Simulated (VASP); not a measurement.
GaAs: relaxation of cell and atoms with PBE

The system is GaAs.

```
Ga As
1.0
     3.26000    0.00000    0.00000
     0.00000    3.26000    0.00000
     0.00000    0.00000    3.26000
Ga As
1 1
Direct
  0.00000 0.00000 0.00000
  0.50000 0.50000 0.50000
```

```json
{"Program": "VASP 6.6.1", "Task": "relaxation of cell and atoms", "Functional": "PBE", "Potentials or basis": "VASP PAW PBE potentials, release 64 (Ga_d, As)", "Cutoff": "500 eV", "k mesh": "7 × 7 × 7", "Occupations": "fermi-dirac, width 0.01 eV", "Spin": "no spin polarisation", "Target pressure": "30 GPa", "Dipole correction": "no", "Further INCAR settings": "ALGO = Normal; EDIFF = 1e-07; IBRION = 2; EDIFFG = -0.02; NSW = 80; ISIF = 3"}
```

```yaml
Relaxed_volume: 14.74 Å³/atom
Relaxed_cell: a = 3.089 Å, b = 3.089 Å, c = 3.089 Å, α = 90.00°, β = 90.00°, γ = 90.00°
Space_group_after_relaxing_to_0.05_Å: Pm-3m (No. 221)
Energy_change_on_relaxing_the_enthalpy_is_what_falls: +274.5 meV/atom
Ionic_steps: 7
Pressure_after_relaxing: 30.0 GPa
Band_gap_on_the_k_mesh: zero (band 9 reaches 10.57 eV, above the bottom of band 10 at 6.96 eV)
```

Step by step:
| step | energy change (eV) | largest force (eV/Å) | pressure (GPa) | volume (Å³) |
| --- | --- | --- | --- | --- |
| 1 | 0.0000 | 0.0000 | 7.06 | 34.65 |
| 2 | 2.6165 | 0.0000 | 94.51 | 23.64 |
| 3 | 0.5035 | 0.0000 | 28.39 | 29.72 |
| 4 | 0.5396 | 0.0000 | 29.67 | 29.52 |
| 5 | 0.5577 | 0.0000 | 30.33 | 29.42 |
| 6 | 0.5366 | 0.0000 | 29.55 | 29.54 |
| 7 | 0.5490 | 0.0000 | 30.02 | 29.47 |

Final structure:
```yaml
crystal:
  lattice:
    - [3.08886, 0.00000, 0.00000]
    - [0.00000, 3.08886, 0.00000]
    - [0.00000, 0.00000, 3.08886]
  atoms:
    - { symbol: Ga, position: [0.00000, 0.00000, 0.00000] }
    - { symbol: As, position: [0.50000, 0.50000, 0.50000] }
```

Levels at points of the mesh, in eV from the Fermi level:
| k point | band 5 | band 6 | band 7 | band 8 | band 9 | band 10 | band 11 | band 12 | band 13 |
| --- | --- | --- | --- | --- | --- | --- | --- | --- | --- |
| (0.00, 0.00, 0.00) | -14.96 | -14.96 | -0.98 | -0.98 | -0.98 | -0.45 | 4.46 | 4.46 | 12.50 |

Run time: 30 s on 1 thread of Intel(R) Xeon(R) Platinum 8488C (Sapphire Rapids), on a shared host, peak memory 0.14 GiB.

Caveat: the cell is relaxed towards a set pressure, so the enthalpy falls and the energy may rise.
